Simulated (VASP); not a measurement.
# Cr (I4/mmm) in VASP: a series of runs, part 2 of 2

VASP 6.6.1. Earlier steps stand in the parts before.

### 3 Single point, PBE (biaxial strain in the a-b plane: +2.0 %)

Contents of INCAR:

```
ALGO = Fast ; EDIFF = 1E-6
ENCUT = 520 ; GGA = PE
ISIF = 2 ; ISMEAR = 0
LASPH = True ; LCHARG = False
LREAL = False ; LWAVE = False
NBANDS = 19 ; NELM = 80
PREC = Accurate ; SIGMA = 0.1
```

Contents of KPOINTS:

```
k-points
0
Gamma
  18 18 18
```

Contents of POSCAR:

```
Cr
1.0
    2.9047866166      0.0000000000      0.0000000000
    0.0000000000      2.9047866166      0.0000000000
    0.0000000000      0.0000000000      2.8136560561
Cr
2
Direct
    0.0000000000      0.0000000000      0.0000000000
    0.5000000000      0.5000000000      0.5000000000
```

Potentials or basis: VASP PAW PBE potentials, release 64 (Cr_pv).

Run with:

```sh
cat potpaw_PBE.64/Cr_pv/POTCAR > POTCAR
mpirun -np 1 vasp_std > vasp.out
```

OUTCAR:

```text
EDIFF = 1E-6
   ENCUT = 520
   GGA = PE
   ISIF = 2
   ISMEAR = 0
   LASPH = True
   LREAL = False
   NELM = 80
   PREC = Accurate

 ion  position               nearest neighbor table
   1  0.000  0.000  0.000-   2 2.49   2 2.49   2 2.49   2 2.49   2 2.49   2 2.49   2 2.49   2 2.49

   2  0.500  0.500  0.500-   1 2.49   1 2.49   1 2.49   1 2.49   1 2.49   1 2.49   1 2.49   1 2.49

  LATTYP: Found a simple tetragonal cell.
 ALAT       =     2.9047866166
 C/A-ratio  =     0.9686274510

  Lattice vectors:

 A1 = (   2.9047866166,   0.0000000000,   0.0000000000)
 A2 = (   0.0000000000,   2.9047866166,   0.0000000000)
 A3 = (   0.0000000000,   0.0000000000,   2.8136560561)

Analysis of symmetry for initial positions (statically):
=====================================================================
 Subroutine PRICEL returns following result:

  LATTYP: Found a body centered tetragonal cell.
 ALAT       =     2.9047866166
 C/A-ratio  =     0.9686274510

  Lattice vectors:

 A1 = (  -1.4523933083,  -1.4523933083,  -1.4068280280)
 A2 = (   1.4523933083,   1.4523933083,  -1.4068280281)
 A3 = (   1.4523933083,  -1.4523933083,   1.4068280280)

[... 179 lines left out ...]

  energy without entropy =      -18.99534130  energy(sigma->0) =      -18.99911945

 E-fermi :  10.5991     XC(G=0): -13.5161

 val. band max:       10.5990438749   @ k =   0.1111   0.0000   0.2778
 cond. band min:      10.5991889268   @ k =   0.4444   0.0556   0.0556
 fundamental gap:      0.0001450519
 Fermi energy:        10.5990775603

 k-point     1 :       0.0000    0.0000    0.0000
  band No.  band energies     occupation
      1     -32.7764      2.00000
      2     -32.7764      2.00000
      3     -32.7087      2.00000
      4     -32.1815      2.00000
      5     -32.1815      2.00000
      6     -32.1657      2.00000
[... 505 lines left out ...]
      6     -32.2596      2.00000
[... 11 lines left out ...]
     18      15.2140      0.00000
     19      17.6769      0.00000

 [... further k-points ...]

------------------------ aborting loop because EDIFF is reached ----------------------------------------

  FORCE on cell =-STRESS in cart. coord.  units (eV):
  Direction    XX          YY          ZZ          XY          YZ          ZX
  --------------------------------------------------------------------------------------
  -------------------------------------------------------------------------------------
  Total       -1.5365181     -1.5365181      0.0088013      0.0000000      0.0000000     -0.0000000
  in kB     -103.6928452   -103.6928452      0.5939596      0.0000000      0.0000000     -0.0000000
  external PRESSURE =     -68.9305769 kB  Pullay stress =       0.0000000 kB

 VOLUME and BASIS-vectors are now :
 -----------------------------------------------------------------------------
  energy-cutoff  :      520.00
  volume of cell :       23.74
      direct lattice vectors                 reciprocal lattice vectors
     2.904786617  0.000000000  0.000000000     0.344259366  0.000000000  0.000000000
     0.000000000  2.904786617  0.000000000     0.000000000  0.344259366  0.000000000
     0.000000000  0.000000000  2.813656056     0.000000000  0.000000000  0.355409467

 POSITION                                       TOTAL-FORCE (eV/Angst)
 -----------------------------------------------------------------------------------
      0.00000      0.00000      0.00000         0.000000      0.000000     -0.000000
      1.45239      1.45239      1.40683        -0.000000     -0.000000      0.000000
 -----------------------------------------------------------------------------------
    total drift:                                0.000000      0.000000     -0.000000

  FREE ENERGIE OF THE ION-ELECTRON SYSTEM (eV)
  ---------------------------------------------------
  free  energy   TOTEN  =       -19.0028976120 eV

  energy  without entropy=      -18.9953412953  energy(sigma->0) =      -18.99911945
```

OSZICAR:

```text
N       E                     dE             d eps       ncg     rms          rms(c)
DAV:   1     0.239596677066E+03    0.23960E+03   -0.13905E+04 20916   0.155E+03
DAV:   2    -0.141457399570E+02   -0.25374E+03   -0.24819E+03 21197   0.439E+02
DAV:   3    -0.223017421649E+02   -0.81560E+01   -0.80457E+01 21997   0.935E+01
DAV:   4    -0.224297634781E+02   -0.12802E+00   -0.12777E+00 27850   0.107E+01
DAV:   5    -0.224322691755E+02   -0.25057E-02   -0.25024E-02 23634   0.134E+00    0.178E+01
RMM:   6    -0.189980531765E+02    0.34342E+01   -0.14592E+01 21225   0.383E+01    0.298E+00
RMM:   7    -0.190154812532E+02   -0.17428E-01   -0.63698E-01 22088   0.607E+00    0.152E+00
RMM:   8    -0.190022498734E+02    0.13231E-01   -0.50864E-02 23649   0.170E+00    0.356E-01
RMM:   9    -0.190025798303E+02   -0.32996E-03   -0.10870E-02 24259   0.102E+00    0.121E-01
RMM:  10    -0.190027876743E+02   -0.20784E-03   -0.33224E-03 26790   0.459E-01    0.955E-02
RMM:  11    -0.190028731343E+02   -0.85460E-04   -0.10711E-03 31391   0.240E-01    0.445E-02
RMM:  12    -0.190028887350E+02   -0.15601E-04   -0.20985E-04 30755   0.832E-02    0.279E-02
RMM:  13    -0.190028957870E+02   -0.70520E-05   -0.56956E-05 27289   0.307E-02    0.573E-03
RMM:  14    -0.190028968422E+02   -0.10552E-05   -0.15130E-05 23980   0.245E-02    0.120E-02
RMM:  15    -0.190028976120E+02   -0.76979E-06   -0.66159E-06 22456   0.960E-03
   1 F= -.19002898E+02 E0= -.18999119E+02  d E =-.755632E-02
```

It took 8.4 min on 1 thread of AMD EPYC, shared host; peak memory 0.27 GiB.

Results:

```yaml
Free_energy: -19.0029 eV
Pressure: -6.9 GPa
Band_gap_on_the_k_mesh: zero (bands 12 and 13 overlap by 1.62 eV)
```

Stress tensor (GPa, compression positive):
```
-10.37   0.00   0.00
  0.00 -10.37   0.00
  0.00   0.00   0.06
```

Caveat: the cell differs from its parent crystal (biaxial strain in the a-b plane: +2.0 %); the stress differs along the axes, from -10 to 0 GPa; the run has no spin polarisation.

### 4 Single point, PBE (biaxial strain in the a-b plane: +4.0 %)

Contents of INCAR:

```
PREC = Accurate
ENCUT = 520
EDIFF = 1E-6
ISMEAR = 0
SIGMA = 0.1
LREAL = F
LASPH = T
NELM = 80
ALGO = Fast
ISIF = 2
LWAVE = F
LCHARG = F
GGA = PE
NBANDS = 19
```

Contents of KPOINTS:

```
regular mesh
0
Gamma
  18 18 18
```

Contents of POSCAR:

```
Cr
1.0
    2.9617432169      0.0000000000      0.0000000000
    0.0000000000      2.9617432169      0.0000000000
    0.0000000000      0.0000000000      2.7794820959
Cr
2
Direct
    0.0000000000      0.0000000000      0.0000000000
    0.5000000000      0.5000000000      0.5000000000
```

Run with:

```sh
cat potpaw_PBE.64/Cr_pv/POTCAR > POTCAR
mpirun -np 1 vasp_std > vasp.out
```

Wall time 8.3 min (1 thread of AMD EPYC, shared host); peak memory 0.27 GiB.

It converged, with:

```
Free energy            : -18.9165 eV
Pressure               : -12.2 GPa
Band gap on the k mesh : zero (bands 12 and 13 overlap by 1.63 eV)
```

Stress tensor (GPa, compression positive):
```
-18.68   0.00   0.00
  0.00 -18.68   0.00
  0.00   0.00   0.92
```

Levels at points of the mesh, in eV from the Fermi level:
| k point | band 8 | band 9 | band 10 | band 11 | band 12 | band 13 | band 14 | band 15 | band 16 | band 17 |
| --- | --- | --- | --- | --- | --- | --- | --- | --- | --- | --- |
| (0.00, 0.00, 0.00) | -4.09 | -3.90 | -1.17 | -0.66 | -0.66 | 0.76 | 1.29 | 2.22 | 2.22 | 2.33 |
| (0.50, 0.00, 0.00) | -3.98 | -1.72 | -1.72 | -0.50 | -0.50 | -0.09 | -0.09 | 0.71 | 0.71 | 2.06 |
| (0.50, 0.50, 0.00) | -4.15 | -1.87 | -1.87 | 0.62 | 0.62 | 0.68 | 0.68 | 1.20 | 1.20 | 2.57 |
| (0.00, 0.00, 0.50) | -3.60 | -1.53 | -1.53 | -0.58 | -0.58 | -0.58 | -0.58 | 0.50 | 0.50 | 2.86 |
| (0.50, 0.00, 0.50) | -4.19 | -2.47 | -2.47 | 1.05 | 1.05 | 1.19 | 1.19 | 1.62 | 1.62 | 2.62 |
| (0.50, 0.50, 0.50) | -2.29 | -2.29 | -2.29 | -2.03 | -2.03 | 1.29 | 1.29 | 1.56 | 1.56 | 9.52 |

Caveat: the cell differs from its parent crystal (biaxial strain in the a-b plane: +4.0 %); the stress differs along the axes, from -19 to 1 GPa; the run has no spin polarisation. Spin polarisation is off, so any magnetic state and its effect on volume and gap are missing.

### 5 Single point, PBE (biaxial strain in the a-b plane: +4.0 %, then relaxed in part)

Contents of INCAR:

```
PREC = Accurate ; ENCUT = 520
EDIFF = 1E-6 ; ISMEAR = 0
SIGMA = 0.1 ; LREAL = F
LASPH = T ; NELM = 60
ALGO = Fast ; ISIF = 2
LWAVE = F ; LCHARG = F
GGA = PE ; NBANDS = 19
```

Contents of KPOINTS:

```
Automatic mesh
0
Gamma
  18 18 18
```

Edit POSCAR of step 4 so:

```diff
@@ -4,3 +4,3 @@
     0.0000000000      2.9617432169      0.0000000000
-    0.0000000000      0.0000000000      2.7794820959
+    0.0000000000      0.0000000000      2.7877866088
 Cr
```

Run with:

```sh
cat potpaw_PBE.64/Cr_pv/POTCAR > POTCAR
mpirun -np 1 vasp_std > vasp.out
```

Run time: 9.4 min. Hardware: 1 thread of AMD EPYC, shared host; peak memory 0.27 GiB.

The run converged. Its results:

```yaml
Free_energy: -18.9166 eV
Pressure: -12.7 GPa
Band_gap_on_the_k_mesh: zero (bands 12 and 13 overlap by 1.62 eV)
```

Stress tensor (GPa, compression positive):
```
-18.94   0.00   0.00
  0.00 -18.94   0.00
  0.00   0.00  -0.37
```

Levels at points of the mesh, in eV from the Fermi level:
```csv
k point,band 9,band 10,band 11,band 12,band 13,band 14,band 15,band 16
"(0.00, 0.00, 0.00)",-3.89,-1.15,-0.67,-0.67,0.78,1.28,2.22,2.22
"(0.50, 0.00, 0.00)",-1.71,-1.71,-0.49,-0.49,-0.10,-0.10,0.70,0.70
"(0.50, 0.50, 0.00)",-1.88,-1.88,0.63,0.63,0.70,0.70,1.20,1.20
"(0.00, 0.00, 0.50)",-1.52,-1.52,-0.57,-0.57,-0.57,-0.57,0.51,0.51
"(0.50, 0.00, 0.50)",-2.45,-2.45,1.05,1.05,1.17,1.17,1.60,1.60
"(0.50, 0.50, 0.50)",-2.28,-2.28,-2.03,-2.03,1.29,1.29,1.55,1.55
```

Caveat: the cell differs from its parent crystal (biaxial strain in the a-b plane: +4.0 %, then relaxed in part); the stress differs along the axes, from -19 to -0 GPa; the run has no spin polarisation.

### 6 Summary

```tsv
cell	gap on the mesh (eV)	pressure (GPa)
a = 2.905, b = 2.905, c = 2.817 Å, 2 atoms	none	-7.2
a = 2.905, b = 2.905, c = 2.814 Å, 2 atoms	none	-6.9
a = 2.962, b = 2.962, c = 2.779 Å, 2 atoms	none	-12.2
a = 2.962, b = 2.962, c = 2.788 Å, 2 atoms	none	-12.7
```

Alike in all rows: task single point; level PBE; potentials or basis VASP PAW PBE potentials, release 64 (Cr_pv); no spin polarisation; k mesh 18 × 18 × 18; cutoff (eV) 520; smearing gaussian 0.1 eV.

Caveats: the run has no spin polarisation; the stress differs along the axes, from -11 to -1 GPa (at least some runs); the stress differs along the axes, from -10 to 0 GPa (at least some runs); the stress differs along the axes, from -19 to 1 GPa (at least some runs); the stress differs along the axes, from -19 to -0 GPa (at least some runs).

Total energies depend on the potentials used, so only differences within one code and one set of settings carry meaning.
